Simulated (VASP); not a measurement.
Set up this calculation in VASP 6.6.1, as the native input.

* Task: single point
* Functional: r2SCAN
* Potentials or basis: VASP PAW PBE potentials, release 64 (Ca_sv, Si, N)
* Cutoff: 520 eV
* k mesh: 6 × 6 × 6
* Occupations: gaussian, width 0.1 eV
* Spin: no spin polarisation
* Dipole correction: no
* Further INCAR settings: ALGO = Normal; EDIFF = 1e-06; NBANDS = 34

Ca2Si3N3:

```
Ca Si N
1.0
     3.50962    2.02628    2.81493
    -3.50962    2.02628    2.81493
     0.00000   -4.05256    2.81493
Ca Si N
2 3 3
Cartesian
  0.0000 0.0000 6.9235
  0.0000 0.0000 1.5213
  -0.6783 -1.1748 4.2224
  1.3565 0.0000 4.2224
  -0.6783 1.1748 4.2224
  2.4308 0.1576 2.8149
  -1.3519 2.0263 2.8149
  -1.0789 -2.1839 2.8149
```

One way to write it, as run:

POSCAR

```
Ca2Si3N3
1.0
    3.5096182580      2.0262790460      2.8149272087
   -3.5096182580      2.0262790460      2.8149272087
    0.0000000000     -4.0525580920      2.8149272087
Ca Si N
2 3 3
Direct
    0.8198506772      0.8198506772      0.8198506772
    0.1801493228      0.1801493228      0.1801493228
    0.3067399247      0.5000000000      0.6932600753
    0.6932600753      0.3067399247      0.5000000000
    0.5000000000      0.6932600753      0.3067399247
    0.6925986891      0.0000000000      0.3074013109
    0.3074013109      0.6925986891      0.0000000000
    0.0000000000      0.3074013109      0.6925986891
```

INCAR.step1

```
ALGO     = Normal         # electronic algorithm
EDIFF    = 1E-4           # SCF threshold, eV
ENCUT    = 520            # plane-wave cutoff, eV
GGA      = PE             # functional
ISMEAR   = 0              # smearing method
LASPH    = True           # aspherical terms in the spheres
LCHARG   = False          # write CHGCAR
LREAL    = False          # projectors in reciprocal space
LWAVE    = True           # write WAVECAR
NBANDS   = 34             # bands
NELM     = 80             # most SCF steps
PREC     = Accurate       # precision mode
SIGMA    = 0.1            # smearing width, eV
```

INCAR.step2

```
ALGO     = Normal         # electronic algorithm
EDIFF    = 1E-6           # SCF threshold, eV
ENCUT    = 520            # plane-wave cutoff, eV
ISIF     = 2              # what is computed and relaxed
ISMEAR   = 0              # smearing method
ISTART   = 1            
LASPH    = True           # aspherical terms in the spheres
LCHARG   = False          # write CHGCAR
LMIXTAU  = True         
LREAL    = False          # projectors in reciprocal space
LWAVE    = False          # write WAVECAR
METAGGA  = R2SCAN         # meta-GGA
NBANDS   = 34             # bands
NELM     = 80             # most SCF steps
PREC     = Accurate       # precision mode
SIGMA    = 0.1            # smearing width, eV
```

KPOINTS

```
k-points
0
Gamma
  6 6 6
```

Potentials or basis: VASP PAW PBE potentials, release 64 (Ca_sv, Si, N).

Command:

```bash
$ cat potpaw_PBE.64/Ca_sv/POTCAR potpaw_PBE.64/Si/POTCAR potpaw_PBE.64/N/POTCAR > POTCAR
$ cp INCAR.step1 INCAR
$ mpirun -np 1 vasp_std > vasp.out
$ cp INCAR.step2 INCAR
$ mpirun -np 1 vasp_std > vasp.out
```

Results of the run:

| Item | Value |
| --- | --- |
| Pressure | -2.6 GPa |
| Largest force | 0.174 eV/Å |
| Band gap on the k mesh | zero (an odd number of electrons rules out a gap without spin polarisation) |

Caveat: the PAW data sets were made with another functional, which shifts forces and pressure a little; an odd number of electrons without spin polarisation forces a metal; a magnetic or distorted state may lie lower.

Wall time 7.5 min on 1 thread of Oxide Virtual Turin-like Processor (shared host), peak memory 0.29 GiB.
